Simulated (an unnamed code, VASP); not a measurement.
**Pb in VASP and in the unnamed code**

```
CELL_PARAMETERS angstrom
3.12222 -1.73765 -0.40113
3.12222 1.73765 -0.40113
-2.97830 0.00000 6.28018
ATOMIC_POSITIONS crystal
Pb 0.99999 0.99999 0.24994
Pb 0.00001 0.00001 0.75006
```

Alike in both runs: functional PBE; k mesh 12 × 12 × 6; occupations gaussian, width 0.1 eV; no spin polarisation.

The unnamed code relaxed the structure, and its values are those at the end. VASP's run is a single point on that final structure, the one shown.

|  | VASP | unnamed code |
| --- | --- | --- |
| version | VASP 6.6.1 | unnamed code |
| potentials or method | VASP PAW PBE potentials, release 64 (Pb_d) | scalar-relativistic, plane waves, PAW |
| plane-wave cutoff (eV) | 520 | 420 |
| valence electrons in the cell | 28 | 28 |

|  | VASP | unnamed code | unnamed code less VASP |
| --- | --- | --- | --- |
| gap on the k mesh at the Fermi level (eV) | none | none | - |
| pressure (GPa) | 0.0 | 0.0 | +0.06 |

A gap of «none» marks a metal or a gap that the smearing closes. The functional is the same, so the differences come from potentials, cutoffs and numerics.

Spin-orbit coupling is off throughout.

Run times:

|  | VASP | unnamed code |
| --- | --- | --- |
| wall time | not given | 148 s |
| run on | 1 core | 2 threads |
| processor | Intel Xeon 6975P-C (Granite Rapids) | Arm Neoverse V1 |
| launch command | `mpirun -np 1 vasp_std > vasp.out` | `dft run input.yaml --threads 2 --pin off --max-ram 5120MiB --backend cpu --events-out ev --progress --plain --runs-dir out` |

Each time is that of a single run on a host shared with other jobs, which can slow it. The unnamed code's time covers its whole relaxation, of 19 steps. The unnamed code was a development build.
